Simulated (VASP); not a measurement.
Write the native input for VASP 6.6.1 that does the following.

| Quantity | Value |
| --- | --- |
| Task | single point |
| Functional | PBE |
| Potentials or basis | VASP PAW PBE potentials, release 64 (Ta_pv, Te, S) |
| Cutoff | 400 eV |
| k mesh | 18 × 18 × 1 |
| Occupations | gaussian, width 0.1 eV |
| Spin | no spin polarisation |
| Dipole correction | yes |
| Further INCAR settings | ALGO = Normal; EDIFF = 1e-06; NBANDS = 18; NELMDL = -8 |

The structure of TaTeS lies in POSCAR:

```
TaTeS
1.0
    3.5423686128     -0.0000000029      0.0000000000
   -1.7711843039      3.0677812097      0.0000000000
    0.0000000000      0.0000000000     30.6641228800
Ta Te S
1 1 1
Direct
    0.0000000000      0.0000000000      0.2855264993
    0.6666666667      0.3333333333      0.3486094821
    0.3333333333      0.6666666667      0.2399147817
```

One way to write it, as run:

INCAR

```
SYSTEM = TaTeS
PREC = Accurate ; ENCUT = 400
EDIFF = 1E-6 ; ISMEAR = 0
SIGMA = 0.1 ; LREAL = .FALSE.
LASPH = .TRUE. ; NELM = 120
ALGO = Normal ; ISIF = 2
LWAVE = .FALSE. ; LCHARG = .FALSE.
LDIPOL = .TRUE. ; IDIPOL = 3
DIPOL = 0.5 0.5 0.291 ; GGA = PE
NBANDS = 18 ; GGA_COMPAT = .FALSE.
NELMDL = -8
```

KPOINTS

```
regular mesh
0
G
  18 18 1
  0 0 0
```

Potentials or basis: VASP PAW PBE potentials, release 64 (Ta_pv, Te, S).

The run is started by

```bash
$ cat potpaw_PBE.64/Ta_pv/POTCAR potpaw_PBE.64/Te/POTCAR potpaw_PBE.64/S/POTCAR > POTCAR
$ mpirun -np 1 vasp_std > vasp.out
```

Results of the run:

| Item | Value |
| --- | --- |
| Largest force | 0.019 eV/Å |
| Band gap on the k mesh | zero (an odd number of electrons rules out a gap without spin polarisation) |

Caveat: spin-orbit coupling is left out, which moves the levels of the heavy elements; an odd number of electrons without spin polarisation forces a metal; a magnetic or distorted state may lie lower.

It took 3.9 min on 1 thread of Intel(R) Xeon(R) Processor (Emerald Rapids), on a shared host, peak memory 0.42 GiB.
